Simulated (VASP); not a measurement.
A run of VASP 6.6.1:

INCAR

```
SYSTEM = MgGaF5
PREC     = Accurate       ! precision mode
ENCUT    = 600            ! plane-wave cutoff, eV
EDIFF    = 1E-6           ! SCF threshold, eV
ISMEAR   = -1             ! smearing method
SIGMA    = 0.03           ! smearing width, eV
LREAL    = .FALSE.        ! projectors in reciprocal space
LASPH    = .TRUE.         ! aspherical terms in the spheres
NELM     = 80             ! most SCF steps
ALGO     = Normal         ! electronic algorithm
ISIF     = 3              ! what is computed and relaxed
LWAVE    = .FALSE.        ! write WAVECAR
LCHARG   = .FALSE.        ! write CHGCAR
GGA      = PS             ! functional
IBRION   = 2              ! ionic algorithm
NSW      = 100            ! ionic steps
EDIFFG   = -0.01          ! ionic threshold
```

KPOINTS

```
Automatic mesh
0
G
  6 6 4
  0 0 0
```

The input POSCAR:

```
MgGaF5
1.0
    3.6412891800      0.0000000000      0.0000000000
    0.0000000000      3.6412891800      0.0000000000
    0.0000000000      0.0000000000      6.4466189400
Mg Ga F
1 1 5
Direct
    0.5000000000      0.5000000000      0.0000000000
    0.0000000000      0.0000000000      0.5000000000
    0.0000000000      0.5000000000      0.2963546500
    0.0000000000      0.5000000000      0.7036453500
    0.5000000000      0.0000000000      0.2963546500
    0.5000000000      0.0000000000      0.7036453500
    0.0000000000      0.0000000000      0.0000000000
```

Potentials or basis: VASP PAW PBE potentials, release 64 (Mg, Ga_d, F).

Run with:

```bash
$ cat potpaw_PBE.64/Mg/POTCAR potpaw_PBE.64/Ga_d/POTCAR potpaw_PBE.64/F/POTCAR > POTCAR
$ mpirun -np 1 vasp_std > vasp.out
```

Hardware: 1 thread of Intel(R) Xeon(R) Platinum 8488C (Sapphire Rapids), with other jobs on the host.

Question: How long does it take, and how much memory?

Answer: Wall time 5.3 min on 1 thread of Intel(R) Xeon(R) Platinum 8488C (Sapphire Rapids), with other jobs on the host, peak memory 0.27 GiB. Counts: scf iterations 61, k points 30, ion steps 9.
